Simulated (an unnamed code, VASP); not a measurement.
Sr3Mo: VASP beside the unnamed code

Contents of INCAR:

```
PREC = Accurate
ENCUT = 600
EDIFF = 1E-6
ISMEAR = 0
SIGMA = 0.1
LREAL = False
LASPH = True
NELM = 80
ALGO = Normal
ISIF = 3
LWAVE = False
LCHARG = False
GGA = PE
IBRION = 2
NSW = 90
EDIFFG = -0.04
```

KPOINTS

```
Automatic mesh
0
Gamma
  4 4 4
```

Contents of POSCAR:

```
Sr3Mo
1.0
    4.7905091538      0.0000000000      0.0000000000
    0.0000000000      4.7905091538      0.0000000000
    0.0000000000      0.0000000000      4.7905091538
Sr Mo
3 1
Direct
    0.0000000000      0.5000000000      0.5000000000
    0.5000000000      0.0000000000      0.5000000000
    0.5000000000      0.5000000000      0.0000000000
    0.0000000000      0.0000000000      0.0000000000
```

Input for the unnamed code:

```yaml
crystal:
  lattice:
    - [4.7905091538, 0.0, 0.0]
    - [0.0, 4.7905091538, 0.0]
    - [0.0, 0.0, 4.7905091538]
  atoms:
    - { symbol: Sr, position: [0.0, 0.5, 0.5] }
    - { symbol: Sr, position: [0.5, 0.0, 0.5] }
    - { symbol: Sr, position: [0.5, 0.5, 0.0] }
    - { symbol: Mo, position: [0.0, 0.0, 0.0] }
basis:
  ecutwfc: 420
kpoints:
  mp_grid: { grid: [4, 4, 4] }
hamiltonian:
  xc: pbe
scf:
  occupations: { method: gaussian, width: 0.1 }
  lower_state_search: "off"
output:
  forces: true
  stress: true
  eigenvalues: true
relax:
  adjacent_minimum: "off"
  f_tol: 0.04
  max_steps: 70
  cell: { stress_tol: 0.4 }
```

Alike in both runs: task relaxation of cell and atoms; functional PBE; k mesh 4 × 4 × 4; occupations gaussian, width 0.1 eV; no spin polarisation.

|  | VASP | unnamed code |
| --- | --- | --- |
| version | VASP 6.6.1 | unnamed code |
| potentials or method | VASP PAW PBE potentials, release 64 (Sr_sv, Mo_sv), cutoff 600 eV | scalar-relativistic, plane waves, PAW |
| valence electrons in the cell | 44 | 44 |

|  | VASP | unnamed code | unnamed code less VASP |
| --- | --- | --- | --- |
| gap on the k mesh at the Fermi level, each at its own relaxed structure (eV) | none | none | - |
| relaxed volume (Å³/atom) | 35.49 | 35.07 | -0.418 |
| relaxed cell length with the largest relative difference (Å) | 5.217 | 5.196 | -0.0205 |

A gap of «none» marks a metal or a gap that the smearing closes.

Noted on VASP's run: the volume moved by over 15 %.

How long it took:

- unnamed code: 10 s of wall time on 1 thread of an Arm Neoverse V2, started by `dft run input.yaml --threads 1 --pin off --max-ram 2560MiB --backend cpu --events-out ev --progress --plain --runs-dir out`.

Each time is that of a single run on a shared host, so it is rough. The unnamed code's time covers its whole relaxation, of 5 steps. The unnamed code was a development build. These times show the scale of the cost.
